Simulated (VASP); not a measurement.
Input of a VASP 6.6.1 run:

File INCAR:

```
  PREC = Accurate
  ENCUT = 500
  EDIFF = 1E-6
  ISMEAR = -4
  SIGMA = 0.1
  LREAL = F
  LASPH = T
  NELM = 120
  ALGO = Normal
  ISIF = 2
  LWAVE = F
  LCHARG = T
  GGA = PE
  LELF = T
  LVHAR = T
  NBANDS = 14
  GGA_COMPAT = F
```

File KPOINTS:

```
regular mesh
0
Gamma
  18 18 18
```

The input POSCAR:

```
InH
1.0
    0.0000000000      2.6092766905      2.6092766905
    2.6092766905      0.0000000000      2.6092766905
    2.6092766905      2.6092766905      0.0000000000
In H
1 1
Direct
    0.0000000000      0.0000000000      0.0000000000
    0.2500000000      0.2500000000      0.2500000000
```

Potentials or basis: VASP PAW PBE potentials, release 64 (In_d, H).

The run is started by

```sh
$ cat potpaw_PBE.64/In_d/POTCAR potpaw_PBE.64/H/POTCAR > POTCAR
$ mpirun -np 1 vasp_std > vasp.out
```

(1) What does it give for the pressure?

(2) Estimate the band gap on the k mesh.

Results:

(1) 0.0 GPa.

(2) zero (bands 7 and 8 overlap by 3.24 eV).

Caveat: spin-orbit coupling is left out, which moves the levels of the heavy elements; tetrahedron occupations give inexact forces and stress in metals.

Time and hardware: the PBE single point behind this (2 atoms in its input) took 84 s of wall time on one MPI rank of Intel Xeon (Emerald Rapids). The host was shared, so the time is rough.
